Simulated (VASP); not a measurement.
# NiO (R-3m) in VASP: further runs

NiO is run at these levels: r2SCAN; tasks: single point.

Everything below comes from runs of VASP 6.6.1. Logs are shortened: lines on timing, memory, paths and dates and some standing lists are left out, and cuts for length are marked.

## Step 1: The cell of the first run

It takes space group R-3m (No. 166, trigonal). The conventional cell has a = 2.908 Å, b = 2.908 Å, c = 7.090 Å, α = 90.00°, β = 90.00°, γ = 120.00°. Within 2.7 Å of Ni (site symmetry -3m) lie 6 O at 2.05 Å. O (site symmetry -3m) has 6 Ni at 2.05 Å within 2.7 Å.

## Step 2: Single point, r2SCAN, collinear spin, antiferromagnetic start (8.66 Å³/atom)

The input, POSCAR:

```
NiO
1.0
    0.0000000000      1.6791659998      4.7264416169
   -1.4542004131     -0.8395830001      4.7264416168
    1.4542004131     -0.8395830001      4.7264416168
Ni O
2 2
Direct
    0.5000000000     -0.5000000000      0.5000000000
    1.0000000000      0.0000000000      1.0000000000
    0.2500000000      0.2500000000      0.2500000000
    0.7500000000      0.7500000000      0.7500000000
```

The input, INCAR.step1:

```
SYSTEM = NiO
ALGO     = Normal         ! electronic algorithm
EDIFF    = 1E-4           ! SCF threshold, eV
ENCUT    = 520            ! plane-wave cutoff, eV
GGA      = PE             ! functional
ISMEAR   = 0              ! smearing method
ISPIN    = 2              ! spin polarisation
LASPH    = .True.         ! aspherical terms in the spheres
LCHARG   = .False.        ! write CHGCAR
LMAXMIX  = 4              ! l up to which the mixer works
LREAL    = .False.        ! projectors in reciprocal space
LWAVE    = .True.         ! write WAVECAR
MAGMOM   = 1.72 -1.72 0 0 ! initial moments
NBANDS   = 28             ! bands
NELM     = 150            ! most SCF steps
PREC     = Accurate       ! precision mode
SIGMA    = 0.05           ! smearing width, eV
```

The input, INCAR.step2:

```
SYSTEM = NiO
ALGO     = Normal         ! electronic algorithm
EDIFF    = 1E-6           ! SCF threshold, eV
ENCUT    = 520            ! plane-wave cutoff, eV
ISIF     = 2              ! what is computed and relaxed
ISMEAR   = 0              ! smearing method
ISPIN    = 2              ! spin polarisation
ISTART   = 1            
LASPH    = .True.         ! aspherical terms in the spheres
LCHARG   = .False.        ! write CHGCAR
LMAXMIX  = 4              ! l up to which the mixer works
LMIXTAU  = .True.       
LORBIT   = 11             ! projections on sites
LREAL    = .False.        ! projectors in reciprocal space
LWAVE    = .False.        ! write WAVECAR
MAGMOM   = 1.72 -1.72 0 0 ! initial moments
METAGGA  = R2SCAN         ! meta-GGA
NBANDS   = 28             ! bands
NELM     = 150            ! most SCF steps
PREC     = Accurate       ! precision mode
SIGMA    = 0.05           ! smearing width, eV
```

The input, KPOINTS:

```
k-points
0
Gamma
  10 10 10
  0 0 0
```

Potentials or basis: VASP PAW PBE potentials, release 64 (Ni, O).

Command:

```
$ cat potpaw_PBE.64/Ni/POTCAR potpaw_PBE.64/O/POTCAR > POTCAR
$ cp INCAR.step1 INCAR
$ mpirun -np 1 vasp_std > vasp.out
$ cp INCAR.step2 INCAR
$ mpirun -np 1 vasp_std > vasp.out
```

OUTCAR:

```text
SYSTEM = NiO
   EDIFF = 1E-6
   ENCUT = 520
   ISIF = 2
   ISMEAR = 0
   ISPIN = 2
   ISTART = 1
   LASPH = .True.
   LORBIT = 11
   LREAL = .False.
   METAGGA = R2SCAN
   NELM = 150
   PREC = Accurate

 ion  position               nearest neighbor table
   1  0.500  0.500  0.500-   3 2.05   3 2.05   4 2.05   4 2.05   3 2.05   4 2.05   2 2.90   2 2.90
                             2 2.90   2 2.90   2 2.90   2 2.90
   2  0.000  0.000  0.000-   4 2.05   4 2.05   3 2.05   3 2.05   4 2.05   3 2.05   1 2.90   1 2.90
                             1 2.90   1 2.90   1 2.90   1 2.90
   3  0.250  0.250  0.250-   2 2.05   2 2.05   1 2.05   1 2.05   2 2.05   1 2.05
   4  0.750  0.750  0.750-   1 2.05   1 2.05   2 2.05   2 2.05   1 2.05   2 2.05

  LATTYP: Found a trigonal (rhomboedric) cell.
 ALAT       =     5.0158597282
 COS(alpha) =     0.8318922414

  Lattice vectors:

 A1 = (   0.0000000000,   1.6791659998,   4.7264416169)
 A2 = (  -1.4542004131,  -0.8395830001,   4.7264416168)
 A3 = (   1.4542004131,  -0.8395830001,   4.7264416168)

Analysis of symmetry for initial positions (statically):
=====================================================================
 Subroutine PRICEL returns following result:

  LATTYP: Found a trigonal (rhomboedric) cell.
 ALAT       =     2.8990362269
 COS(alpha) =     0.4967645370

  Lattice vectors:

 A1 = (  -1.4542004131,   0.8395829999,   2.3632208084)
 A2 = (   0.0000000000,  -1.6791660000,   2.3632208084)
 A3 = (   1.4542004131,   0.8395829999,   2.3632208084)

   2 primitive cells build up your supercell.

 Routine SETGRP: Setting up the symmetry group for a
 trigonal (rhombohedral) supercell.

 Subroutine GETGRP returns: Found 12 space group operations
 (whereof 12 operations were pure point group operations)
 out of a pool of 12 trial point group operations.

The static configuration has the point symmetry D_3d.

Analysis of symmetry for dynamics (positions and initial velocities):
=====================================================================
 Subroutine PRICEL returns following result:

  LATTYP: Found a trigonal (rhomboedric) cell.
 ALAT       =     2.8990362269
 COS(alpha) =     0.4967645370

  Lattice vectors:

 A1 = (  -1.4542004131,   0.8395829999,   2.3632208084)
 A2 = (   0.0000000000,  -1.6791660000,   2.3632208084)
 A3 = (   1.4542004131,   0.8395829999,   2.3632208084)

   2 primitive cells build up your supercell.

 Routine SETGRP: Setting up the symmetry group for a
 trigonal (rhombohedral) supercell.

 Subroutine GETGRP returns: Found 12 space group operations
 (whereof 12 operations were pure point group operations)
 out of a pool of 12 trial point group operations.

The dynamic configuration has the point symmetry D_3d.

Analysis of structural, dynamic, and magnetic symmetry:
=====================================================================
 Subroutine PRICEL returns following result:

  LATTYP: Found a trigonal (rhomboedric) cell.
 ALAT       =     2.8990362269
 COS(alpha) =     0.4967645370

  Lattice vectors:

 A1 = (  -1.4542004131,   0.8395829999,   2.3632208084)
 A2 = (   0.0000000000,  -1.6791660000,   2.3632208084)
 A3 = (   1.4542004131,   0.8395829999,   2.3632208084)

   2 primitive cells build up your supercell.

 Routine SETGRP: Setting up the symmetry group for a
 trigonal (rhombohedral) supercell.

 Subroutine GETGRP returns: Found 12 space group operations
 (whereof 12 operations were pure point group operations)
 out of a pool of 12 trial point group operations.

The overall configuration has the point symmetry D_3d.

 Subroutine INISYM returns: Found 12 space group operations
 (whereof 12 operations are pure point group operations),
 and found     2 'primitive' translations

----------------------------------------------------------------------------------------

                                     Primitive cell

  volume of cell :      17.3118

  direct lattice vectors                    reciprocal lattice vectors
    -1.454200413  0.839583000  2.363220808    -0.343831562  0.198511245  0.141050439
     0.000000000 -1.679166000  2.363220808     0.000000000 -0.397022490  0.141050439
     1.454200413  0.839583000  2.363220808     0.343831562  0.198511245  0.141050439

  length of vectors
     2.899036227  2.899036227  2.899036227     0.421333697  0.421333697  0.421333697

  position of ions in fractional coordinates (direct lattice)
     0.000000000  0.000000000  0.000000000
     0.500000000  0.500000000  0.500000000

  ion indices of the primitive-cell ions
   primitive index   ion index
                 1           1
                 2           3

----------------------------------------------------------------------------------------

 KPOINTS: k-points

Automatic generation of k-mesh.
 Grid dimensions read from file:
 generate k-points for:   10   10   10

 Generating k-lattice:

  Cartesian coordinates                     Fractional coordinates (reciprocal lattice)
     0.000000000  0.039702249  0.007052522     0.100000000  0.000000000  0.000000000
    -0.034383156 -0.019851125  0.007052522    -0.000000000  0.100000000 -0.000000000
     0.034383156 -0.019851125  0.007052522    -0.000000000 -0.000000000  0.100000000

  Length of vectors
     0.040323773  0.040323773  0.040323773

  Shift w.r.t. Gamma in fractional coordinates (k-lattice)
     0.000000000  0.000000000  0.000000000

 Subroutine IBZKPT returns following result:
 ===========================================

 Found    116 irreducible k-points:

 Following reciprocal coordinates:
            Coordinates               Weight
  0.000000  0.000000  0.000000      1.000000
  0.100000  0.000000  0.000000      6.000000
  0.200000  0.000000  0.000000      6.000000
  0.300000  0.000000  0.000000      6.000000
  0.400000  0.000000  0.000000      6.000000
  0.500000  0.000000  0.000000      3.000000
[... 16 lines left out ...]
  0.300000  0.300000 -0.000000      6.000000
  0.400000  0.300000 -0.000000     12.000000
 [... further k-points ...]
   k-points           NKPTS =    116   k-points in BZ     NKDIM =    116   number of bands    NBANDS=     28
   number of dos      NEDOS =    301   number of ions     NIONS =      4
   total plane-waves  NPLWV =  64000
   dimension x,y,z NGX =    40 NGY =   40 NGZ =   40
   dimension x,y,z NGXF=    80 NGYF=   80 NGZF=   80
   ions per type =               2   2
   NGX,Y,Z   is equivalent  to a cutoff of  13.26, 13.26, 13.26 a.u.
   NGXF,Y,Z  is equivalent  to a cutoff of  26.52, 26.52, 26.52 a.u.
 SYSTEM =  NiO
   PREC   = accura    normal or accurate (medium, high low for compatibility)
   ISTART =      1    job   : 0-new  1-cont  2-samecut
   ICHARG =      0    charge: 1-file 2-atom 10-const
   ISPIN  =      2    spin polarized calculation?
   LNONCOLLINEAR =      F non collinear calculations
   LSORBIT =      F    spin-orbit coupling
   LASPH  =      T    aspherical Exc in radial PAW
   ENCUT  =  520.0 eV  38.22 Ry    6.18 a.u.   9.33  9.33  9.33*2*pi/ulx,y,z
   NELM   =    150;   NELMIN=  2; NELMDL=  0     # of ELM steps
   EDIFF  = 0.1E-05   stopping-criterion for ELM
   LREAL  =      F    real-space projection
   EDIFFG = 0.1E-04   stopping-criterion for IOM
   NSW    =      0    number of steps for IOM
   IBRION =     -1    ionic relax: 0-MD 1-quasi-New 2-CG
   NFREE  =      0    steps in history (QN), initial steepest desc. (CG)
   ISIF   =      2    stress and relaxation
   ISYM   =      2    0-nonsym 1-usesym 2-fastsym
   POTIM  = 0.5000    time-step for ionic-motion
   TEBEG  =    0.0;   TEEND  =   0.0 temperature during run
   PSTRESS=    0.0 pullay stress
   NELECT =      32.0000    total number of electrons
   NUPDOWN=      -1.0000    fix difference up-down
   EMIN   =  10.00;   EMAX   =-10.00  energy-range for DOS
   EFERMI =   0.00;   METHOD = LEGACY
   ISMEAR =     0;   SIGMA  =   0.05  broadening in eV -4-tet -1-fermi 0-gaus
   EFERMI_NEDOS =   21; number of points for ismear=-14 and -15
   IALGO  =     38    algorithm
   IMIX   =      4    mixing-type and parameters
     AMIX     =   0.40;   BMIX     =  1.00
     AMIX_MAG =   1.60;   BMIX_MAG =  1.00
  volume/ion in A,a.u.               =       8.66        58.41
  Fermi-wavevector in a.u.,A,eV,Ry     =   1.594656  3.013463 34.598632  2.542928
  Thomas-Fermi vector in A             =   2.692696
   LORBIT       =     11    0 simple, 1 ext, 2 COOP (PROOUT), +10 PAW based schemes
   METAGGA = R2SCAN    functional components
   LHFCALC =     F    Hartree Fock is set to
   AEXX    =    0.0000 exact exchange contribution
   IVDW    =     0    specifies the selected vdW correction
   LEPSILON=     F    determine dielectric tensor
   LRPA    =     F    only Hartree local field effects (RPA)
 spin polarized calculation
 Gauss-broadening in eV      SIGMA  =   0.05
  energy-cutoff  :      520.00
  volume of cell :       34.62
 maximum number of plane-waves:       966
 NGX is ok and might be reduce to    40

 number of electron      32.0000000 magnetization       0.0000000

 number of electron      32.0000000 magnetization      -0.0000000

 Free energy of the ion-electron system (eV)
  ---------------------------------------------------
  ext. energy  EPLUGINS =         0.00000000
  ---------------------------------------------------
  free energy    TOTEN  =       -40.51881996 eV

  energy without entropy =      -40.51881996  energy(sigma->0) =      -40.51881996

 E-fermi :   7.9064     XC(G=0): -13.7391

 val. band max:        7.5656598296   @ k =   0.4000   0.4000   0.3000
 cond. band min:       9.8904014732   @ k =   0.5000   0.3000   0.3000
 fundamental gap:      2.3247416436
 Fermi energy:         7.9064051404

 spin component 1

 k-point     1 :       0.0000    0.0000    0.0000
  band No.  band energies     occupation
      1     -13.1635      1.00000
      2     -11.6341      1.00000
      3      -0.2068      1.00000
      4       2.2989      1.00000
      5       2.2989      1.00000
      6       5.4125      1.00000
[... 20 lines left out ...]
     27      28.6450      0.00000
[... 691 lines left out ...]
      6       2.6272      1.00000
[... 20 lines left out ...]
     27      28.5333      0.00000
     28      31.5223      0.00000

 [... further k-points ...]

 spin component 2

 k-point     1 :       0.0000    0.0000    0.0000
  band No.  band energies     occupation
      1     -13.1635      1.00000
      2     -11.6341      1.00000
      3      -0.2068      1.00000
      4       2.2989      1.00000
      5       2.2989      1.00000
      6       5.4125      1.00000
[... 20 lines left out ...]
     27      28.6450      0.00000
[... 691 lines left out ...]
      6       2.6272      1.00000
[... 20 lines left out ...]
     27      28.5333      0.00000
     28      31.5223      0.00000

 [... further k-points ...]

------------------------ aborting loop because EDIFF is reached ----------------------------------------

  FORCE on cell =-STRESS in cart. coord.  units (eV):
  Direction    XX          YY          ZZ          XY          YZ          ZX
  --------------------------------------------------------------------------------------
  -------------------------------------------------------------------------------------
  Total        2.1175340      2.1175340      2.1245810      0.0000000      0.0000000     -0.0000000
  in kB       97.9867890     97.9867890     98.3128831      0.0000000      0.0000000     -0.0000000
  external PRESSURE =      98.0954870 kB  Pullay stress =       0.0000000 kB

 VOLUME and BASIS-vectors are now :
 -----------------------------------------------------------------------------
  energy-cutoff  :      520.00
  volume of cell :       34.62
      direct lattice vectors                 reciprocal lattice vectors
     0.000000000  1.679166000  4.726441617     0.000000000  0.397022490  0.070525220
    -1.454200413 -0.839583000  4.726441617    -0.343831562 -0.198511245  0.070525220
     1.454200413 -0.839583000  4.726441617     0.343831562 -0.198511245  0.070525220

 POSITION                                       TOTAL-FORCE (eV/Angst)
 -----------------------------------------------------------------------------------
      0.00000     -0.00000      7.08966        -0.000000     -0.000000      0.000000
      0.00000      0.00000      0.00000        -0.000000     -0.000000     -0.000000
      0.00000     -0.00000      3.54483         0.000000      0.000000      0.000000
      0.00000     -0.00000     10.63449         0.000000     -0.000000     -0.000000
 -----------------------------------------------------------------------------------
    total drift:                               -0.000000      0.000000      0.000000

  FREE ENERGIE OF THE ION-ELECTRON SYSTEM (eV)
  ---------------------------------------------------
  free  energy   TOTEN  =       -40.5188199646 eV

  energy  without entropy=      -40.5188199646  energy(sigma->0) =      -40.51881996

 total charge

# of ion       s       p       d       tot
------------------------------------------
    1        0.351   0.457   8.244   9.051
    2        0.351   0.457   8.244   9.051
    3        1.561   3.504   0.000   5.065
    4        1.561   3.504   0.000   5.065
--------------------------------------------------
tot          3.823   7.923  16.487  28.233

 magnetization (x)

# of ion       s       p       d       tot
------------------------------------------
    1       -0.008  -0.014   1.560   1.538
    2        0.008   0.014  -1.560  -1.538
    3        0.000   0.000   0.000   0.000
    4        0.000   0.000   0.000   0.000
--------------------------------------------------
tot          0.000   0.000   0.000   0.000
```

It took 76 min on 1 thread of Oxide Virtual Turin-like, shared host; peak memory 0.38 GiB.

What came out:

| Property | Result |
| --- | --- |
| Free energy | -40.5188 eV |
| Pressure | 9.8 GPa |
| Band gap on the k mesh | 2.32 eV |
| Net moment | 0.00 μB per cell |
| Site moments | Ni +1.54, -1.54; O +0.00 μB |
| Valence electrons inside the program's atomic spheres | Ni 9.05; O 5.07 |

Caveat: the cell stands under pressure; the PAW data sets were made with another functional, which shifts forces and pressure a little. A k mesh can miss the band edges.

## Step 3: Single point, r2SCAN, collinear spin, antiferromagnetic start (8.84 Å³/atom)

This run uses another cell than the first one, of 8.84 Å³/atom.

The input, POSCAR:

```
NiO
1.0
    0.0000000000      1.6904081853      4.7609457225
   -1.4639364313     -0.8452040927      4.7609457225
    1.4639364313     -0.8452040927      4.7609457225
Ni O
2 2
Direct
    0.5000000000     -0.5000000000      0.5000000000
    1.0000000000      0.0000000000      1.0000000000
    0.2500000000      0.2500000000      0.2500000000
    0.7500000000      0.7500000000      0.7500000000
```

The input, INCAR.step1:

```
ALGO = Normal ; EDIFF = 1E-4
ENCUT = 520 ; GGA = PE
ISMEAR = 0 ; ISPIN = 2
LASPH = T ; LCHARG = F
LMAXMIX = 4 ; LREAL = F
LWAVE = T ; MAGMOM = 1.73 -1.73 0 0
NBANDS = 28 ; NELM = 150
PREC = Accurate ; SIGMA = 0.05
```

The input, INCAR.step2:

```
ALGO = Normal ; EDIFF = 1E-6
ENCUT = 520 ; ISIF = 2
ISMEAR = 0 ; ISPIN = 2
ISTART = 1 ; LASPH = T
LCHARG = F ; LMAXMIX = 4
LMIXTAU = T ; LORBIT = 11
LREAL = F ; LWAVE = F
MAGMOM = 1.73 -1.73 0 0 ; METAGGA = R2SCAN
NBANDS = 28 ; NELM = 150
PREC = Accurate ; SIGMA = 0.05
```

The input, KPOINTS:

```
k-points
0
Gamma
  10 10 10
```

Potentials or basis: VASP PAW PBE potentials, release 64 (Ni, O).

Command:

```
$ cat potpaw_PBE.64/Ni/POTCAR potpaw_PBE.64/O/POTCAR > POTCAR
$ cp INCAR.step1 INCAR
$ mpirun -np 1 vasp_std > vasp.out
$ cp INCAR.step2 INCAR
$ mpirun -np 1 vasp_std > vasp.out
```

It took 72 min on 1 thread of Oxide Virtual Turin-like, shared host; peak memory 0.38 GiB.

It converged, with:

| Item | Value |
| --- | --- |
| Free energy | -40.5522 eV |
| Pressure | 4.7 GPa |
| Band gap on the k mesh | 2.32 eV |
| Net moment | 0.00 μB per cell |
| Site moments | Ni +1.55, -1.55; O +0.00 μB |
| Valence electrons inside the program's atomic spheres | Ni 9.01; O 5.05 |

Levels at points of the mesh, in eV from the valence-band top:
Spin up:
```tsv
k point	band 12	band 13	band 14	band 15	band 16	band 17	band 18	band 19	band 20	band 21
(0.00, 0.00, 0.00)	-1.59	-1.59	-0.58	-0.58	-0.41	3.26	3.26	3.34	7.25	12.38
(0.50, 0.00, 0.00)	-1.10	-0.65	-0.43	-0.38	-0.26	2.92	3.00	9.37	9.57	11.77
(0.50, 0.50, 0.00)	-0.99	-0.95	-0.35	-0.33	-0.23	3.37	3.52	7.30	8.06	12.31
(0.50, 0.50, 0.50)	-0.91	-0.91	-0.73	-0.04	-0.04	2.88	2.88	6.02	6.27	14.09
```
Spin down:
```csv
k point,band 14,band 15,band 16,band 17,band 18,band 19
"(0.00, 0.00, 0.00)",-0.58,-0.58,-0.41,3.26,3.26,3.34
"(0.50, 0.00, 0.00)",-0.43,-0.38,-0.26,2.92,3.00,9.37
"(0.50, 0.50, 0.00)",-0.35,-0.33,-0.23,3.37,3.52,7.30
"(0.50, 0.50, 0.50)",-0.73,-0.04,-0.04,2.88,2.88,6.02
```

Caveat: the cell stands under pressure; the PAW data sets were made with another functional, which shifts forces and pressure a little. A k mesh can miss the band edges.
